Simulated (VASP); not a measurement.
# CdTe in VASP: relaxation of the atoms with PBE

Aim: the relaxation of the atoms of CdTe with PBE.

All numbers are computed with VASP 6.6.1; they aren't measurements. Logs are shortened: lines on timing, memory, paths and dates and some standing lists are left out, and cuts for length are marked.

### Step 1. The cell of the first run

The cell holds a slab with vacuum, 12 atoms: a = 4.679 Å, b = 6.617 Å, c = 26.698 Å, α = 90.00°, β = 90.00°, γ = 90.00°.

### Step 2. Relaxation of the atoms, PBE

INCAR

```
SYSTEM = CdTe
PREC = Accurate ; ENCUT = 520
EDIFF = 1E-6 ; ISMEAR = 0
SIGMA = 0.05 ; LREAL = .False.
LASPH = .True. ; NELM = 60
ALGO = Normal ; ISIF = 2
LWAVE = .False. ; LCHARG = .False.
LDIPOL = .True. ; IDIPOL = 3
DIPOL = 0.5 0.5 0.500 ; GGA = PE
IBRION = 2 ; NSW = 80
EDIFFG = -0.02 ; KPAR = 8
```

KPOINTS

```
regular mesh
0
Gamma
  8 5 1
  0 0 0
```

POSCAR

```
CdTe
1.0
    4.6791895211      0.0000000000      0.0000000000
    0.0000000000      6.6173732816      0.0000000000
    0.0000000000      0.0000000000     26.6979738027
Cd Te
6 6
Direct
    0.5000000000      0.5000000000      0.2809201947
    0.0000000000      0.0000000000      0.3685521168
    0.5000000000      0.5000000000      0.4561840389
    0.0000000000      0.0000000000      0.5438159611
    0.5000000000      0.5000000000      0.6314478832
    0.0000000000      0.0000000000      0.7190798053
    0.0000000000      0.7500000000      0.2809201947
    0.5000000000      0.2500000000      0.3685521168
    0.0000000000      0.7500000000      0.4561840389
    0.5000000000      0.2500000000      0.5438159611
    0.0000000000      0.7500000000      0.6314478832
    0.5000000000      0.2500000000      0.7190798053
```

Potentials or basis: VASP PAW PBE potentials, release 64 (Cd, Te).

Started as:

```bash
cat potpaw_PBE.64/Cd/POTCAR potpaw_PBE.64/Te/POTCAR > POTCAR
mpirun -np 8 vasp_std > vasp.out
```

OUTCAR:

```text
SYSTEM = CdTe
   PREC = Accurate
   ENCUT = 520
   EDIFF = 1E-6
   ISMEAR = 0
   LREAL = .False.
   LASPH = .True.
   NELM = 60
   ISIF = 2
   GGA = PE
   IBRION = 2
   NSW = 80
   EDIFFG = -0.02

 ion  position               nearest neighbor table
   1  0.500  0.500  0.281-   8 2.87   7 2.87   7 2.87
   2  0.000  0.000  0.369-   7 2.87   9 2.87   8 2.87   8 2.87
   3  0.500  0.500  0.456-   8 2.87   9 2.87   9 2.87  10 2.87
   4  0.000  0.000  0.544-  11 2.87  10 2.87  10 2.87   9 2.87
   5  0.500  0.500  0.631-  12 2.87  10 2.87  11 2.87  11 2.87
   6  0.000  0.000  0.719-  11 2.87  12 2.87  12 2.87
   7  0.000  0.750  0.281-   2 2.87   1 2.87   1 2.87
   8  0.500  0.250  0.369-   1 2.87   3 2.87   2 2.87   2 2.87
   9  0.000  0.750  0.456-   2 2.87   3 2.87   3 2.87   4 2.87
  10  0.500  0.250  0.544-   5 2.87   4 2.87   4 2.87   3 2.87
  11  0.000  0.750  0.631-   6 2.87   4 2.87   5 2.87   5 2.87
  12  0.500  0.250  0.719-   5 2.87   6 2.87   6 2.87

  LATTYP: Found a simple orthorhombic cell.
 ALAT       =     4.6791895211
 B/A-ratio  =     1.4142135624
 C/A-ratio  =     5.7056833630

  Lattice vectors:

 A1 = (   4.6791895211,   0.0000000000,   0.0000000000)
 A2 = (   0.0000000000,   6.6173732816,   0.0000000000)
 A3 = (   0.0000000000,   0.0000000000,  26.6979738027)

Analysis of symmetry for initial positions (statically):
=====================================================================
 Subroutine PRICEL returns:
 Original cell was already a primitive cell.

 Routine SETGRP: Setting up the symmetry group for a
 simple orthorhombic supercell.

 Subroutine GETGRP returns: Found  4 space group operations
 (whereof  2 operations were pure point group operations)
 out of a pool of  8 trial point group operations.

The static configuration has the point symmetry C_1h.
 The point group associated with its full space group is C_2v.

Analysis of symmetry for dynamics (positions and initial velocities):
=====================================================================
 Subroutine PRICEL returns:
 Original cell was already a primitive cell.

 Routine SETGRP: Setting up the symmetry group for a
 simple orthorhombic supercell.

 Subroutine GETGRP returns: Found  4 space group operations
 (whereof  2 operations were pure point group operations)
 out of a pool of  8 trial point group operations.

The dynamic configuration has the point symmetry C_1h.
 The point group associated with its full space group is C_2v.

 Subroutine INISYM returns: Found  4 space group operations
 (whereof  2 operations are pure point group operations),
 and found     1 'primitive' translations

----------------------------------------------------------------------------------------

                                     Primitive cell

  volume of cell :     826.6746

  direct lattice vectors                    reciprocal lattice vectors
     4.679189521  0.000000000  0.000000000     0.213712224  0.000000000  0.000000000
     0.000000000  6.617373282  0.000000000     0.000000000  0.151117363  0.000000000
     0.000000000  0.000000000 26.697973803     0.000000000  0.000000000  0.037456026

  length of vectors
     4.679189521  6.617373282 26.697973803     0.213712224  0.151117363  0.037456026

  position of ions in fractional coordinates (direct lattice)
     0.500000000  0.500000000  0.280920195
     0.000000000  0.000000000  0.368552117
     0.500000000  0.500000000  0.456184039
     0.000000000  0.000000000  0.543815961
     0.500000000  0.500000000  0.631447883
     0.000000000  0.000000000  0.719079805
     0.000000000  0.750000000  0.280920195
     0.500000000  0.250000000  0.368552117
     0.000000000  0.750000000  0.456184039
     0.500000000  0.250000000  0.543815961
     0.000000000  0.750000000  0.631447883
     0.500000000  0.250000000  0.719079805

  ion indices of the primitive-cell ions
   primitive index   ion index
                 1           1
                 2           2
                 3           3
                 4           4
                 5           5
                 6           6
                 7           7
                 8           8
                 9           9
                10          10
                11          11
                12          12

----------------------------------------------------------------------------------------

 KPOINTS: regular mesh

Automatic generation of k-mesh.
 Grid dimensions read from file:
 generate k-points for:    8    5    1

 Generating k-lattice:

  Cartesian coordinates                     Fractional coordinates (reciprocal lattice)
     0.026714028  0.000000000  0.000000000     0.125000000  0.000000000  0.000000000
     0.000000000  0.030223473  0.000000000     0.000000000  0.200000000  0.000000000
     0.000000000  0.000000000  0.037456026     0.000000000  0.000000000  1.000000000

  Length of vectors
     0.026714028  0.030223473  0.037456026

  Shift w.r.t. Gamma in fractional coordinates (k-lattice)
     0.000000000  0.000000000  0.000000000

 Subroutine IBZKPT returns following result:
 ===========================================

 Found     15 irreducible k-points:

 Following reciprocal coordinates:
            Coordinates               Weight
  0.000000  0.000000  0.000000      1.000000
  0.125000  0.000000  0.000000      2.000000
  0.250000  0.000000  0.000000      2.000000
  0.375000  0.000000  0.000000      2.000000
  0.500000  0.000000  0.000000      1.000000
  0.000000  0.200000  0.000000      2.000000
  0.125000  0.200000  0.000000      4.000000
  0.250000  0.200000  0.000000      4.000000
  0.375000  0.200000  0.000000      4.000000
  0.500000  0.200000  0.000000      2.000000
  0.000000  0.400000  0.000000      2.000000
  0.125000  0.400000  0.000000      4.000000
  0.250000  0.400000  0.000000      4.000000
  0.375000  0.400000  0.000000      4.000000
  0.500000  0.400000  0.000000      2.000000
   k-points           NKPTS =     15   k-points in BZ     NKDIM =     15   number of bands    NBANDS=     64
   number of dos      NEDOS =    301   number of ions     NIONS =     12
   total plane-waves  NPLWV = 360000
   dimension x,y,z NGX =    36 NGY =   50 NGZ =  200
   dimension x,y,z NGXF=    72 NGYF=  100 NGZF=  400
   ions per type =               6   6
   NGX,Y,Z   is equivalent  to a cutoff of  12.79, 12.56, 12.45 a.u.
   NGXF,Y,Z  is equivalent  to a cutoff of  25.58, 25.12, 24.91 a.u.
 SYSTEM =  CdTe
   PREC   = accura    normal or accurate (medium, high low for compatibility)
   ISTART =      0    job   : 0-new  1-cont  2-samecut
   ICHARG =      2    charge: 1-file 2-atom 10-const
   ISPIN  =      1    spin polarized calculation?
   LNONCOLLINEAR =      F non collinear calculations
   LSORBIT =      F    spin-orbit coupling
   LASPH  =      T    aspherical Exc in radial PAW
   ENCUT  =  520.0 eV  38.22 Ry    6.18 a.u.   8.70 12.30 49.64*2*pi/ulx,y,z
   NELM   =     60;   NELMIN=  2; NELMDL= -5     # of ELM steps
   EDIFF  = 0.1E-05   stopping-criterion for ELM
   LREAL  =      F    real-space projection
   EDIFFG = -.2E-01   stopping-criterion for IOM
   NSW    =     80    number of steps for IOM
   IBRION =      2    ionic relax: 0-MD 1-quasi-New 2-CG
   NFREE  =      1    steps in history (QN), initial steepest desc. (CG)
   ISIF   =      2    stress and relaxation
   ISYM   =      2    0-nonsym 1-usesym 2-fastsym
   POTIM  = 0.5000    time-step for ionic-motion
   TEBEG  =    0.0;   TEEND  =   0.0 temperature during run
   PSTRESS=    0.0 pullay stress
   NELECT =     108.0000    total number of electrons
   NUPDOWN=      -1.0000    fix difference up-down
   EMIN   =  10.00;   EMAX   =-10.00  energy-range for DOS
   EFERMI =   0.00;   METHOD = LEGACY
   ISMEAR =     0;   SIGMA  =   0.05  broadening in eV -4-tet -1-fermi 0-gaus
   EFERMI_NEDOS =   21; number of points for ismear=-14 and -15
   IALGO  =     38    algorithm
   IMIX   =      4    mixing-type and parameters
     AMIX     =   0.40;   BMIX     =  1.00
     AMIX_MAG =   1.60;   BMIX_MAG =  1.00
  volume/ion in A,a.u.               =      68.89       464.89
  Fermi-wavevector in a.u.,A,eV,Ry     =   0.830688  1.569773  9.388597  0.690042
  Thomas-Fermi vector in A             =   1.943448
   LORBIT       =      0    0 simple, 1 ext, 2 COOP (PROOUT), +10 PAW based schemes
   GGA     = PE    functional components
   LHFCALC =     F    Hartree Fock is set to
   AEXX    =    0.0000 exact exchange contribution
   IVDW    =     0    specifies the selected vdW correction
   LEPSILON=     F    determine dielectric tensor
   LRPA    =     F    only Hartree local field effects (RPA)
 conjugate gradient relaxation of ions
 non-spin polarized calculation
 Gauss-broadening in eV      SIGMA  =   0.05
  energy-cutoff  :      520.00
  volume of cell :      826.67
 maximum number of plane-waves:     22299
 NGX is ok and might be reduce to    36

--------------------------------------- Ionic step        1  -------------------------------------------

 number of electron     108.0000034 magnetization

 Free energy of the ion-electron system (eV)
  ---------------------------------------------------
  ext. energy  EPLUGINS =         0.00000000
  ---------------------------------------------------
  free energy    TOTEN  =       -27.24426608 eV

  energy without entropy =      -27.24426608  energy(sigma->0) =      -27.24426608

------------------------ aborting loop because EDIFF is reached ----------------------------------------

  FORCE on cell =-STRESS in cart. coord.  units (eV):
  Direction    XX          YY          ZZ          XY          YZ          ZX
  --------------------------------------------------------------------------------------
  -------------------------------------------------------------------------------------
  Total       -1.9252626     -1.5538844      0.1792880      0.0000000      0.0000000      0.0000000
  in kB       -3.7313500     -3.0115821      0.3474779      0.0000000      0.0000000      0.0000000
  external PRESSURE =      -2.1318180 kB  Pullay stress =       0.0000000 kB
[... 119 lines left out ...]
  FREE ENERGIE OF THE ION-ELECTRON SYSTEM (eV)
  ---------------------------------------------------
  free  energy   TOTEN  =       -27.6550503036 eV

  energy  without entropy=      -27.6550503036  energy(sigma->0) =      -27.65505030

[... ionic steps 4 to 15 ...]

--------------------------------------- Ionic step       16  -------------------------------------------

 number of electron     107.9999992 magnetization

 dipolmoment           0.000000      0.000000     -0.000000 electrons x Angstroem

------------------------ aborting loop because EDIFF is reached ----------------------------------------

  FORCE on cell =-STRESS in cart. coord.  units (eV):
  Direction    XX          YY          ZZ          XY          YZ          ZX
  --------------------------------------------------------------------------------------
  -------------------------------------------------------------------------------------
  Total       -1.2534979     -0.5304106     -0.3221217      0.0000000      0.0000000      0.0000000
  in kB       -2.4294034     -1.0279884     -0.6243038      0.0000000      0.0000000      0.0000000
  external PRESSURE =      -1.3605652 kB  Pullay stress =       0.0000000 kB
[... 79 lines left out ...]
--------------------------------------- Ionic step       18  -------------------------------------------

 number of electron     107.9999996 magnetization

 dipolmoment           0.000000      0.000000      0.000000 electrons x Angstroem

 Free energy of the ion-electron system (eV)
  ---------------------------------------------------
  ext. energy  EPLUGINS =         0.00000000
  ---------------------------------------------------
  free energy    TOTEN  =       -28.09258103 eV

  energy without entropy =      -28.09258103  energy(sigma->0) =      -28.09258103

 E-fermi :  -1.3306     XC(G=0):  -4.8272

 val. band max:       -1.5643990523   @ k =   0.0000   0.0000   0.0000
 cond. band min:      -0.4239427798   @ k =   0.0000   0.0000   0.0000
 fundamental gap:      1.1404562725
 Fermi energy:        -1.3306003680

 k-point     1 :       0.0000    0.0000    0.0000
  band No.  band energies     occupation
      1     -12.3164      2.00000
      2     -12.2052      2.00000
      3     -12.0283      2.00000
      4     -11.9208      2.00000
      5     -11.7926      2.00000
      6     -11.7912      2.00000
[... 994 lines left out ...]
     63       2.9852      0.00000
     64       2.9852      0.00000

------------------------ aborting loop because EDIFF is reached ----------------------------------------

 vacuum level on the upper side and lower side of the slab       (xc-potential included)        -0.129        -0.129

  FORCE on cell =-STRESS in cart. coord.  units (eV):
  Direction    XX          YY          ZZ          XY          YZ          ZX
  --------------------------------------------------------------------------------------
  -------------------------------------------------------------------------------------
  Total       -1.2911386     -0.5984238     -0.2759160      0.0000000      0.0000000      0.0000000
  in kB       -2.5023548     -1.1598048     -0.5347527      0.0000000      0.0000000      0.0000000
  external PRESSURE =      -1.3989708 kB  Pullay stress =       0.0000000 kB
[... 27 lines left out ...]
  FREE ENERGIE OF THE ION-ELECTRON SYSTEM (eV)
  ---------------------------------------------------
  free  energy   TOTEN  =       -28.0925810307 eV

  energy  without entropy=      -28.0925810307  energy(sigma->0) =      -28.09258103

 reached required accuracy - stopping structural energy minimisation

 vacuum level on the upper side and lower side of the slab         3.591         3.591
```

Run time: 30 min. Hardware: 8 MPI ranks of Intel Xeon 6975P-C (Granite Rapids), shared host; peak memory 1.1 GiB.

Results:

```yaml
Free_energy: -28.0926 eV
Energy_gained_by_relaxing: 70.7 meV/atom
Ionic_steps: 18
Largest_force_after_relaxing: 0.016 eV/Å
Band_gap_on_the_k_mesh: 1.14 eV
```

Forces in eV/Å, atoms in the order of the input:
```
Cd   0.000  0.003  0.016
Cd   0.000  0.004 -0.007
Cd   0.000 -0.003 -0.014
Cd   0.000 -0.003  0.014
Cd   0.000  0.004  0.007
Cd   0.000  0.003 -0.016
Te   0.000 -0.007  0.008
Te   0.000  0.005  0.009
Te   0.000 -0.002  0.001
Te   0.000 -0.002 -0.001
Te   0.000  0.005 -0.009
Te   0.000 -0.007 -0.008
```

Step by step:
```tsv
step	energy change (eV)	largest force (eV/Å)	pressure (GPa)
1	0.0000	1.0057	-0.21
2	-0.1470	0.8647	-0.19
3	-0.4108	0.4960	-0.08
4	-0.3138	0.8692	0.07
5	-0.4533	0.6116	0.01
6	-0.6232	0.4571	-0.11
7	-0.7673	0.3736	-0.34
8	-0.8106	0.1580	-0.26
9	-0.8113	0.1205	-0.28
10	-0.8222	0.1007	-0.25
11	-0.8248	0.1139	-0.22
12	-0.8336	0.0719	-0.21
13	-0.8387	0.1110	-0.19
14	-0.8449	0.0433	-0.15
15	-0.8455	0.0575	-0.14
16	-0.8473	0.0432	-0.14
17	-0.8474	0.0535	-0.14
18	-0.8483	0.0163	-0.14
```

Final structure:
```
Cd Te
1.0
     4.67919    0.00000    0.00000
     0.00000    6.61737    0.00000
     0.00000    0.00000   26.69797
Cd Te
6 6
Cartesian
  2.3396 3.6784 8.0642
  0.0000 6.4902 9.6762
  2.3396 3.2160 12.2597
  0.0000 6.5246 14.4383
  2.3396 3.1815 17.0218
  0.0000 0.3697 18.6338
  0.0000 5.0045 7.2555
  2.3396 1.5431 9.8955
  0.0000 4.8831 12.1057
  2.3396 1.5744 14.5923
  0.0000 4.8517 16.8024
  2.3396 1.6958 19.4424
```

Levels at points of the mesh, in eV from the valence-band top:
```csv
k point,band 52,band 53,band 54,band 55,band 56,band 57
"(0.00, 0.00, 0.00)",-0.21,-0.13,0.00,1.14,1.88,2.39
"(0.50, 0.00, 0.00)",-1.11,-0.76,-0.76,2.35,2.35,2.78
```

Caveat: spin-orbit coupling is left out, which moves the levels of the heavy elements.
